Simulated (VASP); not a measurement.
As, 6 atoms in the cell. The cell holds a slab with vacuum, 6 atoms: a = 6.175 Å, b = 6.175 Å, c = 23.300 Å, α = 90.00°, β = 90.00°, γ = 120.00°. 

- Program: VASP 6.6.1
- Task: single point
- Functional: revPBE
- Dispersion: D3(BJ)
- Potentials or basis: VASP PAW PBE potentials, release 64 (As)
- Cutoff: 400 eV
- k mesh: 6 × 6 × 1
- Occupations: gaussian, width 0.04 eV
- Spin: no spin polarisation
- Dipole correction: yes
- Further INCAR settings: ALGO = Normal; EDIFF = 1e-06; NBANDS = 24; NELMDL = -8

Potentials or basis: VASP PAW PBE potentials, release 64 (As).

The run is started by

```bash
$ cat potpaw_PBE.64/As/POTCAR > POTCAR
$ mpirun -np 1 vasp_std > vasp.out
```

Hardware: 1 thread of Intel Xeon 8481C, on a shared host.

Estimate the wall time of this run.

Run time: 3.9 min on 1 thread of Intel Xeon 8481C, on a shared host, peak memory 0.55 GiB. Counts: scf iterations 24, k points 8.
